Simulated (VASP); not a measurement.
A run of VASP 6.6.1 is set up as follows.

The input POSCAR:

```
SnSe
1.0
    4.2853274191      0.0000000000      0.0000000000
    0.0000000000      4.2853274191      0.0000000000
    0.0000000000      0.0000000000     10.9906921300
Sn Se
2 2
Direct
    0.0000000000      0.5000000000      0.6277708900
    0.5000000000      0.0000000000      0.3722291100
    0.0000000000      0.5000000000      0.3839605100
    0.5000000000      0.0000000000      0.6160394900
```

The input INCAR.step1:

```
SYSTEM = SnSe
PREC     = Accurate       ! precision mode
ENCUT    = 520            ! plane-wave cutoff, eV
EDIFF    = 1E-5           ! SCF threshold, eV
ISMEAR   = -1             ! smearing method
SIGMA    = 0.05           ! smearing width, eV
LREAL    = .False.        ! projectors in reciprocal space
LASPH    = .True.         ! aspherical terms in the spheres
NELM     = 100            ! most SCF steps
ALGO     = Normal         ! electronic algorithm
ISIF     = 2              ! what is computed and relaxed
LWAVE    = .True.         ! write WAVECAR
GGA      = PE             ! functional
NBANDS   = 28             ! bands
KPAR     = 2
```

File INCAR.step2:

```
SYSTEM = SnSe
PREC     = Accurate       ! precision mode
ENCUT    = 520            ! plane-wave cutoff, eV
EDIFF    = 1E-7           ! SCF threshold, eV
ISMEAR   = -1             ! smearing method
SIGMA    = 0.05           ! smearing width, eV
LREAL    = .False.        ! projectors in reciprocal space
LASPH    = .True.         ! aspherical terms in the spheres
NELM     = 100            ! most SCF steps
ALGO     = Normal         ! electronic algorithm
ISIF     = 2              ! what is computed and relaxed
LWAVE    = .False.        ! write WAVECAR
LCHARG   = .True.         ! write CHGCAR
METAGGA  = R2SCAN         ! meta-GGA
LHFCALC  = .True.         ! exact exchange
AEXX     = 0.5            ! exact-exchange fraction
LMIXTAU  = .True.       
PRECFOCK = Normal       
LVHAR    = .True.       
ISTART   = 1            
NBANDS   = 28             ! bands
KPAR     = 2
```

The input KPOINTS:

```
Automatic mesh
0
Gamma
  4 4 2
  0 0 0
```

Potentials or basis: VASP PAW PBE potentials, release 64 (Sn_d, Se).

The run is started by

```sh
$ cat potpaw_PBE.64/Sn_d/POTCAR potpaw_PBE.64/Se/POTCAR > POTCAR
$ cp INCAR.step1 INCAR
$ mpirun -np 2 vasp_std > vasp.out
$ cp INCAR.step2 INCAR
$ mpirun -np 2 vasp_std > vasp.out
```

(1) What does it give for the largest force?

(2) Predict the band gap on the k mesh.

Results:

(1) 0.437 eV/Å.

(2) 4.05 eV.

Caveat: there is no dipole correction, which matters where the two faces differ; the PAW data sets were made with another functional, which shifts forces and pressure a little; spin-orbit coupling is left out, which moves the levels of the heavy elements.

The VASP run behind this (4 atoms in its input) took 47 min of wall time on 2 MPI ranks of Intel Xeon Platinum 8488C (Sapphire Rapids). The host was shared with other jobs, which can slow a run.
